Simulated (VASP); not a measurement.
# NaF (Fm-3m) in VASP: further runs

The runs below take NaF through relaxation of cell and atoms, single point, with LDA.

Program: VASP 6.6.1. These are calculated values, not measurements. Logs are shortened: lines on timing, memory, paths and dates and some standing lists are left out, and cuts for length are marked.

**1. The cell of the first run**

Symmetry: Fm-3m, No. 225, cubic system. The conventional cell has a = 4.502 Å, b = 4.502 Å, c = 4.502 Å, α = 90.00°, β = 90.00°, γ = 90.00°. Within 3.0 Å of Na (site symmetry m-3m) lie 6 F at 2.25 Å. F (site symmetry m-3m) has 6 Na at 2.25 Å within 3.0 Å.

**2. Relaxation of cell and atoms, LDA**

Input file INCAR:

```
PREC = Accurate
ENCUT = 600
EDIFF = 1E-7
ISMEAR = 0
SIGMA = 0.02
LREAL = F
LASPH = T
NELM = 120
ALGO = Normal
ISIF = 3
LWAVE = F
LCHARG = F
GGA = CA
IBRION = 2
NSW = 100
EDIFFG = -0.002
GGA_COMPAT = F
NELMIN = 4
```

Input file KPOINTS:

```
Automatic mesh
0
Gamma
  10 10 10
```

Input file POSCAR:

```
NaF
1.0
    0.0000000000      2.2511314900      2.2511314900
    2.2511314900      0.0000000000      2.2511314900
    2.2511314900      2.2511314900      0.0000000000
Na F
1 1
Direct
    0.0000000000      0.0000000000      0.0000000000
    0.5000000000      0.5000000000      0.5000000000
```

Potentials or basis: VASP PAW LDA potentials, release 64 (Na_pv, F).

Run with:

```bash
> cat potpaw_LDA.64/Na_pv/POTCAR potpaw_LDA.64/F/POTCAR > POTCAR
> mpirun -np 1 vasp_std > vasp.out
```

OUTCAR:

```text
PREC = Accurate
   ENCUT = 600
   EDIFF = 1E-7
   ISMEAR = 0
   LREAL = F
   LASPH = T
   NELM = 120
   ISIF = 3
   GGA = CA
   IBRION = 2
   NSW = 100
   EDIFFG = -0.002
   NELMIN = 4

 ion  position               nearest neighbor table
   1  0.000  0.000  0.000-   2 2.25   2 2.25   2 2.25   2 2.25   2 2.25   2 2.25
   2  0.500  0.500  0.500-   1 2.25   1 2.25   1 2.25   1 2.25   1 2.25   1 2.25

  LATTYP: Found a face centered cubic cell.
 ALAT       =     4.5022629800

  Lattice vectors:

 A1 = (   0.0000000000,   2.2511314900,   2.2511314900)
 A2 = (   2.2511314900,   0.0000000000,   2.2511314900)
 A3 = (   2.2511314900,   2.2511314900,   0.0000000000)

Analysis of symmetry for initial positions (statically):
=====================================================================
 Subroutine PRICEL returns:
 Original cell was already a primitive cell.

 Routine SETGRP: Setting up the symmetry group for a
 face centered cubic supercell.

 Subroutine GETGRP returns: Found 48 space group operations
 (whereof 48 operations were pure point group operations)
 out of a pool of 48 trial point group operations.

The static configuration has the point symmetry O_h .

Analysis of symmetry for dynamics (positions and initial velocities):
=====================================================================
 Subroutine PRICEL returns:
 Original cell was already a primitive cell.

 Routine SETGRP: Setting up the symmetry group for a
 face centered cubic supercell.

 Subroutine GETGRP returns: Found 48 space group operations
 (whereof 48 operations were pure point group operations)
 out of a pool of 48 trial point group operations.

The dynamic configuration has the point symmetry O_h .

 Subroutine INISYM returns: Found 48 space group operations
 (whereof 48 operations are pure point group operations),
 and found     1 'primitive' translations

----------------------------------------------------------------------------------------

                                     Primitive cell

  volume of cell :      22.8156

  direct lattice vectors                    reciprocal lattice vectors
     0.000000000  2.251131490  2.251131490    -0.222110526  0.222110526  0.222110526
     2.251131490  0.000000000  2.251131490     0.222110526 -0.222110526  0.222110526
     2.251131490  2.251131490  0.000000000     0.222110526  0.222110526 -0.222110526

  length of vectors
     3.183580684  3.183580684  3.183580684     0.384706716  0.384706716  0.384706716

  position of ions in fractional coordinates (direct lattice)
     0.000000000  0.000000000  0.000000000
     0.500000000  0.500000000  0.500000000

  ion indices of the primitive-cell ions
   primitive index   ion index
                 1           1
                 2           2

----------------------------------------------------------------------------------------

 KPOINTS: Automatic mesh

Automatic generation of k-mesh.
 Grid dimensions read from file:
 generate k-points for:   10   10   10

 Generating k-lattice:

  Cartesian coordinates                     Fractional coordinates (reciprocal lattice)
    -0.022211053  0.022211053  0.022211053     0.100000000  0.000000000  0.000000000
     0.022211053 -0.022211053  0.022211053     0.000000000  0.100000000  0.000000000
     0.022211053  0.022211053 -0.022211053     0.000000000  0.000000000  0.100000000

  Length of vectors
     0.038470672  0.038470672  0.038470672

  Shift w.r.t. Gamma in fractional coordinates (k-lattice)
     0.000000000  0.000000000  0.000000000

 Subroutine IBZKPT returns following result:
 ===========================================

 Found     47 irreducible k-points:
[... 57 lines left out ...]
   NELECT =      14.0000    total number of electrons
   NUPDOWN=      -1.0000    fix difference up-down
   EMIN   =  10.00;   EMAX   =-10.00  energy-range for DOS
   EFERMI =   0.00;   METHOD = LEGACY
   ISMEAR =     0;   SIGMA  =   0.02  broadening in eV -4-tet -1-fermi 0-gaus
   EFERMI_NEDOS =   21; number of points for ismear=-14 and -15
   IALGO  =     38    algorithm
   IMIX   =      4    mixing-type and parameters
     AMIX     =   0.40;   BMIX     =  1.00
     AMIX_MAG =   1.60;   BMIX_MAG =  1.00
  volume/ion in A,a.u.               =      11.41        76.98
  Fermi-wavevector in a.u.,A,eV,Ry     =   1.391148  2.628888 26.331254  1.935293
  Thomas-Fermi vector in A             =   2.515015
   LORBIT       =      0    0 simple, 1 ext, 2 COOP (PROOUT), +10 PAW based schemes
   GGA     = CA    functional components
   LHFCALC =     F    Hartree Fock is set to
   AEXX    =    0.0000 exact exchange contribution
   IVDW    =     0    specifies the selected vdW correction
   LEPSILON=     F    determine dielectric tensor
   LRPA    =     F    only Hartree local field effects (RPA)
 conjugate gradient relaxation of ions
 non-spin polarized calculation
 Gauss-broadening in eV      SIGMA  =   0.02
  energy-cutoff  :      600.00
  volume of cell :       22.82
 maximum number of plane-waves:       778
 NGX is ok and might be reduce to    28

--------------------------------------- Ionic step        1  -------------------------------------------

 number of electron      14.0000003 magnetization

 Free energy of the ion-electron system (eV)
  ---------------------------------------------------
  ext. energy  EPLUGINS =         0.00000000
  ---------------------------------------------------
  free energy    TOTEN  =        -9.33448793 eV

  energy without entropy =       -9.33448793  energy(sigma->0) =       -9.33448793

------------------------ aborting loop because EDIFF is reached ----------------------------------------

  FORCE on cell =-STRESS in cart. coord.  units (eV):
  Direction    XX          YY          ZZ          XY          YZ          ZX
  --------------------------------------------------------------------------------------
  -------------------------------------------------------------------------------------
  Total       -0.0180307     -0.0180307     -0.0180307     -0.0000000     -0.0000000      0.0000000
  in kB       -1.2661672     -1.2661672     -1.2661672     -0.0000000     -0.0000000      0.0000000
  external PRESSURE =      -1.2661672 kB  Pullay stress =       0.0000000 kB

 VOLUME and BASIS-vectors are now :
 -----------------------------------------------------------------------------
  energy-cutoff  :      600.00
  volume of cell :       22.82
      direct lattice vectors                 reciprocal lattice vectors
     0.000000000  2.251131490  2.251131490    -0.222110526  0.222110526  0.222110526
     2.251131490  0.000000000  2.251131490     0.222110526 -0.222110526  0.222110526
     2.251131490  2.251131490  0.000000000     0.222110526  0.222110526 -0.222110526

 POSITION                                       TOTAL-FORCE (eV/Angst)
 -----------------------------------------------------------------------------------
      0.00000      0.00000      0.00000         0.000000      0.000000     -0.000000
      2.25113      2.25113      2.25113        -0.000000     -0.000000      0.000000
 -----------------------------------------------------------------------------------
    total drift:                                0.000000      0.000000      0.000000

  FREE ENERGIE OF THE ION-ELECTRON SYSTEM (eV)
  ---------------------------------------------------
  free  energy   TOTEN  =        -9.3344879347 eV

  energy  without entropy=       -9.3344879347  energy(sigma->0) =       -9.33448793

--------------------------------------- Ionic step        2  -------------------------------------------

 number of electron      14.0000002 magnetization

 Free energy of the ion-electron system (eV)
  ---------------------------------------------------
  ext. energy  EPLUGINS =         0.00000000
  ---------------------------------------------------
  free energy    TOTEN  =        -9.33450331 eV

  energy without entropy =       -9.33450331  energy(sigma->0) =       -9.33450331

 E-fermi :  -1.9173     XC(G=0): -10.3922

 val. band max:       -2.1063289173   @ k =   0.0000   0.0000   0.0000
 cond. band min:       4.3409573565   @ k =   0.0000   0.0000   0.0000
 fundamental gap:      6.4472862738
 Fermi energy:        -1.9173000568

 k-point     1 :       0.0000    0.0000    0.0000
  band No.  band energies     occupation
      1     -21.0321      2.00000
      2     -20.6208      2.00000
      3     -20.6208      2.00000
      4     -20.6208      2.00000
      5      -2.1063      2.00000
      6      -2.1063      2.00000
      7      -2.1063      2.00000
      8       4.3410      0.00000
      9      17.0367      0.00000
     10      17.0367      0.00000
     11      17.0367      0.00000
[... 309 lines left out ...]
 k-point    24 :       0.4000    0.3000    0.0000
  band No.  band energies     occupation
      1     -21.3006      2.00000
      2     -20.6895      2.00000
      3     -20.6779      2.00000
      4     -20.1893      2.00000
      5      -3.4778      2.00000
      6      -2.5510      2.00000
      7      -2.4845      2.00000
      8       8.8056      0.00000
      9      11.6382      0.00000
     10      15.1397      0.00000
     11      18.1062      0.00000

 [... further k-points ...]

------------------------ aborting loop because EDIFF is reached ----------------------------------------

  FORCE on cell =-STRESS in cart. coord.  units (eV):
  Direction    XX          YY          ZZ          XY          YZ          ZX
  --------------------------------------------------------------------------------------
  -------------------------------------------------------------------------------------
  Total       -0.0034843     -0.0034843     -0.0034843     -0.0000000      0.0000000     -0.0000000
  in kB       -0.2449965     -0.2449965     -0.2449965     -0.0000000      0.0000000     -0.0000000
  external PRESSURE =      -0.2449965 kB  Pullay stress =       0.0000000 kB

 VOLUME and BASIS-vectors are now :
 -----------------------------------------------------------------------------
  energy-cutoff  :      600.00
  volume of cell :       22.79
      direct lattice vectors                 reciprocal lattice vectors
    -0.000000000  2.250152417  2.250152417    -0.222207170  0.222207170  0.222207170
     2.250152417 -0.000000000  2.250152417     0.222207170 -0.222207170  0.222207170
     2.250152417  2.250152417  0.000000000     0.222207170  0.222207170 -0.222207170

 POSITION                                       TOTAL-FORCE (eV/Angst)
 -----------------------------------------------------------------------------------
      2.25015      2.25015      4.50030         0.000000      0.000000      0.000000
      2.25015      2.25015      2.25015        -0.000000      0.000000     -0.000000
 -----------------------------------------------------------------------------------
    total drift:                                0.000000      0.000000      0.000000

  FREE ENERGIE OF THE ION-ELECTRON SYSTEM (eV)
  ---------------------------------------------------
  free  energy   TOTEN  =        -9.3345033050 eV

  energy  without entropy=       -9.3345033050  energy(sigma->0) =       -9.33450331

 reached required accuracy - stopping structural energy minimisation
```

It took 18 s on 1 thread of Intel Xeon 8481C, shared host; peak memory 0.14 GiB.

What came out:

| Quantity | Value |
| --- | --- |
| Free energy | -9.3345 eV |
| Relaxed volume | 11.39 Å³/atom |
| Relaxed cell | a = 3.182 Å, b = 3.182 Å, c = 3.182 Å, α = 60.00°, β = 60.00°, γ = 60.00° |
| Space group after relaxing (to 0.1 Å) | Fm-3m (No. 225) |
| Energy gained by relaxing | 0.0 meV/atom |
| Ionic steps | 2 |
| Pressure after relaxing | 0.0 GPa |
| Band gap on the k mesh | 6.45 eV |

Final structure:
```
Na F
1.0
     0.00000    2.25015    2.25015
     2.25015    0.00000    2.25015
     2.25015    2.25015    0.00000
Na F
1 1
Direct
  0.00000 0.00000 0.00000
  0.50000 0.50000 0.50000
```

Levels at points of the mesh, in eV from the valence-band top:
```
           k point  band 4  band 5  band 6  band 7  band 8  band 9  band 10  band 11
(0.00, 0.00, 0.00)  -18.51    0.00    0.00    0.00    6.45   19.14    19.14    19.14
(0.50, 0.00, 0.00)  -17.60   -1.87   -0.32   -0.32   10.93   12.85    20.62    20.62
(0.50, 0.50, 0.00)  -18.58   -1.47   -0.46   -0.46   13.11   13.48    14.12    20.47
```

A k mesh can miss the band edges.

**3. Single point, LDA**

This run uses another cell than the first one, of 12.41 Å³/atom.

Input file INCAR:

```
SYSTEM = NaF
PREC = Accurate
ENCUT = 600
EDIFF = 1E-6
ISMEAR = 0
SIGMA = 0.1
LREAL = .False.
LASPH = .True.
NELM = 120
ALGO = Normal
ISIF = 2
LWAVE = .False.
LCHARG = .False.
NBANDS = 14
GGA_COMPAT = .False.
```

Input file KPOINTS:

```
regular mesh
0
Gamma
  6 6 6
  0 0 0
```

Input file POSCAR:

```
NaF
1.0
    0.0000000000      2.3150000000      2.3150000000
    2.3150000000      0.0000000000      2.3150000000
    2.3150000000      2.3150000000      0.0000000000
Na F
1 1
Direct
    0.0000000000      0.0000000000      0.0000000000
    0.5000000000      0.5000000000      0.5000000000
```

Potentials or basis: VASP PAW LDA potentials, release 64 (Na_pv, F).

Run with:

```bash
> cat potpaw_LDA.64/Na_pv/POTCAR potpaw_LDA.64/F/POTCAR > POTCAR
> mpirun -np 1 vasp_std > vasp.out
```

Wall time 5.4 s (1 thread of Intel Xeon 8481C, shared host); peak memory 0.13 GiB.

The run converged. Its results:

| Quantity | Value |
| --- | --- |
| Free energy | -9.3087 eV |
| Pressure | -4.4 GPa |
| Band gap on the k mesh | 5.97 eV |

Levels at points of the mesh, in eV from the valence-band top:
```
           k point  band 5  band 6  band 7  band 8  band 9  band 10
(0.00, 0.00, 0.00)    0.00    0.00    0.00    5.97   18.56    18.56
(0.50, 0.00, 0.00)   -1.67   -0.27   -0.27   10.40   12.12    19.70
(0.50, 0.50, 0.00)   -1.33   -0.42   -0.42   12.77   12.85    13.27
```

Caveat: the cell stands under tension.
